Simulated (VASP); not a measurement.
Crystal: CaF2.

```
Ca F
1.0
     0.00000    2.74909    2.74909
     2.74909    0.00000    2.74909
     2.74909    2.74909    0.00000
Ca F
1 2
Direct
  0.00000 0.00000 0.00000
  0.75000 0.75000 0.75000
  0.25000 0.25000 0.25000
```

Program: VASP 6.6.1. Alike in all runs: task single point; no spin polarisation; cell as given; k mesh 8 × 8 × 8; smearing fermi-dirac 0.05 eV.

Problem. Order these runs on this cell by their band gap on the k mesh, lowest first.
A. level r2SCAN; potentials or basis VASP PAW PBE potentials, release 64 (Ca_sv, F); cutoff (eV) 660
B. level PBEsol; potentials or basis VASP PAW PBE potentials, release 64 (Ca_sv, F); cutoff (eV) 600
C. level LDA; potentials or basis VASP PAW LDA potentials, release 64 (Ca_sv, F); cutoff (eV) 600

Solution. C (6.79 eV), B (6.98 eV), A (7.84 eV).

Caveats: the cell stands under tension (at least some runs).

A k mesh can miss the band edges.

Wall times with 3 atoms in the input: LDA single point, 31 s; PBEsol single point, 39 s; r2SCAN single point, 3.5 min. They ran on one MPI rank of Intel Xeon 8259CL. Each time covers all that its run computed. The hosts were shared, so the times are rough.
